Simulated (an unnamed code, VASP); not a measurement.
# MoS2: VASP beside the unnamed code

```xyz
3
Lattice="3.1169 0.0000 0.0000 -1.5584 2.6993 0.0000 0.0000 0.0000 25.0277" Properties=species:S:1:pos:R:3 pbc="T T T"
S     0.0000    1.7995   14.6389
S     0.0000    1.7995   17.7999
Mo    1.5584    0.8998   16.2392
```

Alike in both runs: task single point; functional PBEsol; dispersion D3(BJ); k mesh 12 × 12 × 1; occupations gaussian, width 0.04 eV; no spin polarisation.

|  | VASP | unnamed code |
| --- | --- | --- |
| version | VASP 6.6.1 | unnamed code |
| potentials or method | VASP PAW PBE potentials, release 64 (S, Mo_sv), cutoff 400 eV | scalar-relativistic, plane waves, PAW |
| valence electrons in the cell | 26 | 26 |

VASP gave:

* gap on the k mesh at the Fermi level (eV): 1.85
* least direct gap on the mesh (eV): 1.93
* rms of the force components (eV/Å): 0.289

Which values does the unnamed code return?

gap on the k mesh at the Fermi level (eV): 1.85; least direct gap on the mesh (eV): 1.92; rms of the force components (eV/Å): 0.290.

VASP's potentials were made for PBE, not for PBEsol, and the unnamed code warns of the same on its side. The unnamed code's warnings: xc potential rough in thin density.

How long it took:

- unnamed code: 8.3 s of wall time on 2 threads of an Intel Xeon Platinum 8259CL (Skylake/Cascade Lake), started by `dft run input.yaml --threads 2 --pin off --max-ram 5120MiB --backend cpu --events-out ev --progress --plain --runs-dir out`.

Each run was timed once on a shared host, so it is rough. A run may also have computed things that aren't shown. The unnamed code was a development build.
